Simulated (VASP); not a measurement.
Set up this calculation in VASP 6.6.1, as the native input.

```
Task                   : single point
Functional             : r2SCAN
Potentials or basis    : VASP PAW PBE potentials, release 64 (Zn, F)
Cutoff                 : 660 eV
k mesh                 : 6 × 6 × 8
Occupations            : fermi-dirac, width 0.02 eV
Spin                   : no spin polarisation
Dipole correction      : no
Further INCAR settings : ALGO = Normal; EDIFF = 1e-06; NBANDS = 35
```

ZnF2:

```
Zn F
1.0
     4.70337    0.00000    0.00000
     0.00000    4.70337    0.00000
     0.00000    0.00000    3.12679
Zn F
2 4
Direct
  0.00000 0.00000 0.00000
  0.50000 0.50000 0.50000
  0.30319 0.30319 0.00000
  0.19681 0.80319 0.50000
  0.80319 0.19681 0.50000
  0.69681 0.69681 0.00000
```

These files were run (other wordings do the same):

POSCAR

```
ZnF2
1.0
    4.7033667425      0.0000000000      0.0000000000
    0.0000000000      4.7033667425      0.0000000000
    0.0000000000      0.0000000000      3.1267876133
Zn F
2 4
Direct
    0.0000000000      0.0000000000      0.0000000000
    0.5000000000      0.5000000000      0.5000000000
    0.3031909069      0.3031909069      0.0000000000
    0.1968090931      0.8031909069      0.5000000000
    0.8031909069      0.1968090931      0.5000000000
    0.6968090931      0.6968090931      0.0000000000
```

INCAR.step1

```
ALGO     = Normal         # electronic algorithm
EDIFF    = 1E-5           # SCF threshold, eV
ENCUT    = 660            # plane-wave cutoff, eV
GGA      = PE             # functional
GGA_COMPAT= F            
ISMEAR   = -1             # smearing method
LASPH    = T              # aspherical terms in the spheres
LCHARG   = F              # write CHGCAR
LREAL    = F              # projectors in reciprocal space
LWAVE    = T              # write WAVECAR
NBANDS   = 35             # bands
NELM     = 120            # most SCF steps
PREC     = Accurate       # precision mode
SIGMA    = 0.02           # smearing width, eV
```

INCAR.step2

```
ALGO     = Normal         # electronic algorithm
EDIFF    = 1E-6           # SCF threshold, eV
ENCUT    = 660            # plane-wave cutoff, eV
GGA_COMPAT= F            
ISIF     = 2              # what is computed and relaxed
ISMEAR   = -1             # smearing method
ISTART   = 1            
LASPH    = T              # aspherical terms in the spheres
LCHARG   = F              # write CHGCAR
LMIXTAU  = T            
LREAL    = F              # projectors in reciprocal space
LWAVE    = F              # write WAVECAR
METAGGA  = R2SCAN         # meta-GGA
NBANDS   = 35             # bands
NELM     = 120            # most SCF steps
PREC     = Accurate       # precision mode
SIGMA    = 0.02           # smearing width, eV
```

KPOINTS

```
k-points
0
Gamma
  6 6 8
```

Potentials or basis: VASP PAW PBE potentials, release 64 (Zn, F).

Launch:

```bash
$ cat potpaw_PBE.64/Zn/POTCAR potpaw_PBE.64/F/POTCAR > POTCAR
$ cp INCAR.step1 INCAR
$ mpirun -np 1 vasp_std > vasp.out
$ cp INCAR.step2 INCAR
$ mpirun -np 1 vasp_std > vasp.out
```

Results of the run:

```yaml
Pressure: 0.3 GPa
Largest_force: 0.015 eV/Å
Band_gap_on_the_k_mesh: 4.22 eV
```

Caveat: the structure was generated, so it needn't be the stable form of ZnF2; the PAW data sets were made with another functional, which shifts forces and pressure a little.

Run time: 13 min on 1 thread of Oxide Virtual Turin-like Processor (shared host), peak memory 0.26 GiB.
